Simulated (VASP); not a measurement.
# ZnS (F-43m) in VASP: notebook

Runs on ZnS. Level: LDA. Tasks: relaxation of cell and atoms, single point.

Everything below comes from runs of VASP 6.6.1. Logs are shortened: lines on timing, memory, paths and dates and some standing lists are left out, and cuts for length are marked.

## 1. The cell of the first run

Symmetry: F-43m, No. 216, cubic system. The conventional cell has a = 5.370 Å, b = 5.370 Å, c = 5.370 Å, α = 90.00°, β = 90.00°, γ = 90.00°. Within 3.1 Å of Zn (site symmetry -43m) lie 4 S at 2.33 Å. Within 3.1 Å of S (site symmetry -43m) lie 4 Zn at 2.33 Å.

## 2. Relaxation of cell and atoms, LDA

The input, INCAR:

```
SYSTEM = ZnS
ALGO = Normal
EDIFF = 1E-7
EDIFFG = -0.002
ENCUT = 500
GGA = CA
GGA_COMPAT = .False.
IBRION = 2
ISIF = 3
ISMEAR = 0
LASPH = .True.
LCHARG = .False.
LREAL = .False.
LWAVE = .False.
NELM = 120
NELMIN = 4
NSW = 100
PREC = Accurate
SIGMA = 0.02
```

The input, KPOINTS:

```
k-points
0
Gamma
  10 10 10
  0 0 0
```

The input, POSCAR:

```
ZnS
1.0
    0.0000000000      2.6850000000      2.6850000000
    2.6850000000      0.0000000000      2.6850000000
    2.6850000000      2.6850000000      0.0000000000
Zn S
1 1
Direct
    0.0000000000      0.0000000000      0.0000000000
    0.2500000000      0.2500000000      0.2500000000
```

Potentials or basis: VASP PAW LDA potentials, release 64 (Zn, S).

Run with:

```console
cat potpaw_LDA.64/Zn/POTCAR potpaw_LDA.64/S/POTCAR > POTCAR
mpirun -np 1 vasp_std > vasp.out
```

OUTCAR:

```text
SYSTEM = ZnS
   EDIFF = 1E-7
   EDIFFG = -0.002
   ENCUT = 500
   GGA = CA
   IBRION = 2
   ISIF = 3
   ISMEAR = 0
   LASPH = .True.
   LREAL = .False.
   NELM = 120
   NELMIN = 4
   NSW = 100
   PREC = Accurate

 ion  position               nearest neighbor table
   1  0.000  0.000  0.000-   2 2.33   2 2.33   2 2.33   2 2.33
   2  0.250  0.250  0.250-   1 2.33   1 2.33   1 2.33   1 2.33

  LATTYP: Found a face centered cubic cell.
 ALAT       =     5.3700000000

  Lattice vectors:

 A1 = (   0.0000000000,   2.6850000000,   2.6850000000)
 A2 = (   2.6850000000,   0.0000000000,   2.6850000000)
 A3 = (   2.6850000000,   2.6850000000,   0.0000000000)

Analysis of symmetry for initial positions (statically):
=====================================================================
 Subroutine PRICEL returns:
 Original cell was already a primitive cell.

 Routine SETGRP: Setting up the symmetry group for a
 face centered cubic supercell.

 Subroutine GETGRP returns: Found 24 space group operations
 (whereof 24 operations were pure point group operations)
 out of a pool of 48 trial point group operations.

The static configuration has the point symmetry T_d .

Analysis of symmetry for dynamics (positions and initial velocities):
=====================================================================
 Subroutine PRICEL returns:
 Original cell was already a primitive cell.

 Routine SETGRP: Setting up the symmetry group for a
 face centered cubic supercell.

 Subroutine GETGRP returns: Found 24 space group operations
 (whereof 24 operations were pure point group operations)
 out of a pool of 48 trial point group operations.

The dynamic configuration has the point symmetry T_d .

 Subroutine INISYM returns: Found 24 space group operations
 (whereof 24 operations are pure point group operations),
 and found     1 'primitive' translations

----------------------------------------------------------------------------------------

                                     Primitive cell

  volume of cell :      38.7135

  direct lattice vectors                    reciprocal lattice vectors
     0.000000000  2.685000000  2.685000000    -0.186219739  0.186219739  0.186219739
     2.685000000  0.000000000  2.685000000     0.186219739 -0.186219739  0.186219739
     2.685000000  2.685000000  0.000000000     0.186219739  0.186219739 -0.186219739

  length of vectors
     3.797163415  3.797163415  3.797163415     0.322542050  0.322542050  0.322542050

  position of ions in fractional coordinates (direct lattice)
[... 101 lines left out ...]
  Fermi-wavevector in a.u.,A,eV,Ry     =   1.268269  2.396681 21.885056  1.608506
  Thomas-Fermi vector in A             =   2.401373
   LORBIT       =      0    0 simple, 1 ext, 2 COOP (PROOUT), +10 PAW based schemes
   GGA     = CA    functional components
   LHFCALC =     F    Hartree Fock is set to
   AEXX    =    0.0000 exact exchange contribution
   IVDW    =     0    specifies the selected vdW correction
   LEPSILON=     F    determine dielectric tensor
   LRPA    =     F    only Hartree local field effects (RPA)
 conjugate gradient relaxation of ions
 non-spin polarized calculation
 Gauss-broadening in eV      SIGMA  =   0.02
  energy-cutoff  :      500.00
  volume of cell :       38.71
 maximum number of plane-waves:       998
   NGX = 13   NGY = 13   NGZ = 13

--------------------------------------- Ionic step        1  -------------------------------------------

 number of electron      18.0000012 magnetization

 Free energy of the ion-electron system (eV)
  ---------------------------------------------------
  ext. energy  EPLUGINS =         0.00000000
  ---------------------------------------------------
  free energy    TOTEN  =        -8.19390561 eV

  energy without entropy =       -8.19390561  energy(sigma->0) =       -8.19390561

------------------------ aborting loop because EDIFF is reached ----------------------------------------

  FORCE on cell =-STRESS in cart. coord.  units (eV):
  Direction    XX          YY          ZZ          XY          YZ          ZX
  --------------------------------------------------------------------------------------
  -------------------------------------------------------------------------------------
  Total       -0.7266100     -0.7266100     -0.7266100     -0.0000000      0.0000000      0.0000000
  in kB      -30.0710859    -30.0710859    -30.0710859     -0.0000000      0.0000000      0.0000000
  external PRESSURE =     -30.0710859 kB  Pullay stress =       0.0000000 kB
[... 59 lines left out ...]
--------------------------------------- Ionic step        3  -------------------------------------------

 number of electron      18.0000016 magnetization

 Free energy of the ion-electron system (eV)
  ---------------------------------------------------
  ext. energy  EPLUGINS =         0.00000000
  ---------------------------------------------------
  free energy    TOTEN  =        -8.20820867 eV

  energy without entropy =       -8.20820867  energy(sigma->0) =       -8.20820867

 E-fermi :   2.5770     XC(G=0): -10.3038

 val. band max:        2.4858347092   @ k =   0.0000   0.0000   0.0000
 cond. band min:       4.6336507251   @ k =   0.0000   0.0000   0.0000
 fundamental gap:      2.1478160159
 Fermi energy:         2.5769643724

 k-point     1 :       0.0000    0.0000    0.0000
  band No.  band energies     occupation
      1     -11.0411      2.00000
      2      -4.2580      2.00000
      3      -4.2580      2.00000
      4      -4.2580      2.00000
      5      -3.7082      2.00000
      6      -3.7082      2.00000
      7       2.4858      2.00000
      8       2.4858      2.00000
      9       2.4858      2.00000
     10       4.6337      0.00000
     11       8.6972      0.00000
     12       8.6972      0.00000
     13       8.6972      0.00000
[... 354 lines left out ...]
  band No.  band energies     occupation
      1      -9.9464      2.00000
      2      -4.3084      2.00000
      3      -3.9867      2.00000
      4      -3.9793      2.00000
      5      -3.6863      2.00000
      6      -3.6424      2.00000
      7      -1.5062      2.00000
      8       0.2754      2.00000
      9       0.5120      2.00000
     10       6.2590      0.00000
     11       7.0913      0.00000
     12      11.2758      0.00000
     13      12.2532      0.00000

 [... further k-points ...]

------------------------ aborting loop because EDIFF is reached ----------------------------------------

  FORCE on cell =-STRESS in cart. coord.  units (eV):
  Direction    XX          YY          ZZ          XY          YZ          ZX
  --------------------------------------------------------------------------------------
  -------------------------------------------------------------------------------------
  Total        0.0022562      0.0022562      0.0022562      0.0000000     -0.0000000     -0.0000000
  in kB        0.0970334      0.0970334      0.0970334      0.0000000     -0.0000000     -0.0000000
  external PRESSURE =       0.0970334 kB  Pullay stress =       0.0000000 kB
[... 17 lines left out ...]
  FREE ENERGIE OF THE ION-ELECTRON SYSTEM (eV)
  ---------------------------------------------------
  free  energy   TOTEN  =        -8.2082086710 eV

  energy  without entropy=       -8.2082086710  energy(sigma->0) =       -8.20820867

 reached required accuracy - stopping structural energy minimisation
```

OSZICAR:

```text
N       E                     dE             d eps       ncg     rms          rms(c)
DAV:   1     0.874023225019E+02    0.87402E+02   -0.91083E+03  1222   0.162E+03
[... 26 lines left out ...]
DAV:   3    -0.820945766562E+01    0.42379E-02   -0.48480E-03  1267   0.697E-01    0.261E-01
DAV:   4    -0.820837283318E+01    0.10848E-02   -0.48585E-04  1471   0.402E-01    0.114E-01
DAV:   5    -0.820820956525E+01    0.16327E-03   -0.14834E-04  1870   0.261E-01    0.230E-02
DAV:   6    -0.820820854239E+01    0.10229E-05   -0.47306E-05  1267   0.882E-02    0.103E-02
DAV:   7    -0.820820877680E+01   -0.23440E-06   -0.19914E-06  1507   0.342E-02    0.435E-03
DAV:   8    -0.820820866933E+01    0.10747E-06   -0.66250E-07  1247   0.143E-02    0.470E-04
DAV:   9    -0.820820867103E+01   -0.16989E-08   -0.17707E-08   626   0.216E-03
   3 F= -.82082087E+01 E0= -.82082087E+01  d E =-.143031E-01
```

CONTCAR:

```text
ZnS
   1.00000000000000
    -0.0000000000000000    2.6507965706233541    2.6507965706233541
     2.6507965706233541    0.0000000000000000    2.6507965706233541
     2.6507965706233541    2.6507965706233541   -0.0000000000000000
  Zn              S
     1     1
Direct
     0.0000000000000000    0.0000000000000000    0.0000000000000000
     0.2500000000000000    0.2500000000000000    0.2500000000000000

  0.00000000E+00  0.00000000E+00  0.00000000E+00
  0.00000000E+00  0.00000000E+00  0.00000000E+00
```

Run time: 31 s. Hardware: 1 thread of Intel Xeon 8481C, shared host; peak memory 0.16 GiB.

Results:

| Property | Result |
| --- | --- |
| Free energy | -8.2082 eV |
| Relaxed volume | 18.63 Å³/atom |
| Relaxed cell | a = 3.749 Å, b = 3.749 Å, c = 3.749 Å, α = 60.00°, β = 60.00°, γ = 60.00° |
| Space group after relaxing (to 0.1 Å) | F-43m (No. 216) |
| Energy gained by relaxing | 7.2 meV/atom |
| Ionic steps | 3 |
| Pressure after relaxing | 0.0 GPa |
| Band gap on the k mesh | 2.15 eV |

Step by step:
| step | energy change (eV) | largest force (eV/Å) | pressure (GPa) | volume (Å³) |
| --- | --- | --- | --- | --- |
| 1 | 0.0000 | 0.0000 | -3.01 | 38.71 |
| 2 | -0.0121 | 0.0000 | 1.31 | 36.71 |
| 3 | -0.0143 | 0.0000 | 0.01 | 37.25 |

Final structure:
```yaml
crystal:
  lattice:
    - [0.00000, 2.65080, 2.65080]
    - [2.65080, 0.00000, 2.65080]
    - [2.65080, 2.65080, 0.00000]
  atoms:
    - { symbol: Zn, position: [0.00000, 0.00000, 0.00000] }
    - { symbol: S, position: [0.25000, 0.25000, 0.25000] }
```

## 3. Single point, LDA

This run uses another cell than the first one, of 18.57 Å³/atom.

The input, INCAR:

```
SYSTEM = ZnS
PREC = Accurate ; ENCUT = 500
EDIFF = 1E-6 ; ISMEAR = 0
SIGMA = 0.02 ; LREAL = .False.
LASPH = .True. ; NELM = 120
ALGO = Normal ; ISIF = 2
LWAVE = .False. ; LCHARG = .False.
NBANDS = 16 ; GGA_COMPAT = .False.
```

The input, KPOINTS:

```
regular mesh
0
Gamma
  10 10 10
  0 0 0
```

The input, POSCAR:

```
ZnS
1.0
    0.0000000000      2.6483452306      2.6483452306
    2.6483452306      0.0000000000      2.6483452306
    2.6483452306      2.6483452306      0.0000000000
Zn S
1 1
Direct
    0.0000000000      0.0000000000      0.0000000000
    0.2500000000      0.2500000000      0.2500000000
```

Potentials or basis: VASP PAW LDA potentials, release 64 (Zn, S).

Run with:

```console
cat potpaw_LDA.64/Zn/POTCAR potpaw_LDA.64/S/POTCAR > POTCAR
mpirun -np 1 vasp_std > vasp.out
```

It took 21 s on 1 thread of Intel Xeon 8481C, shared host; peak memory 0.15 GiB.

The run converged. Its results:

```
Free energy            : -8.2078 eV
Pressure               : 0.2 GPa
Band gap on the k mesh : 2.16 eV
```

Levels at points of the mesh, in eV from the valence-band top:
```
           k point  band 5  band 6  band 7  band 8  band 9  band 10  band 11  band 12  band 13  band 14
(0.00, 0.00, 0.00)   -6.20   -6.20    0.00    0.00    0.00     2.16     6.21     6.21     6.21    11.83
(0.50, 0.00, 0.00)   -6.17   -5.98   -5.78   -0.97   -0.97     3.23     6.76     6.76     8.85    12.15
(0.50, 0.50, 0.00)   -6.12   -5.96   -4.91   -2.47   -2.47     3.06     3.89    11.16    12.20    12.20
```
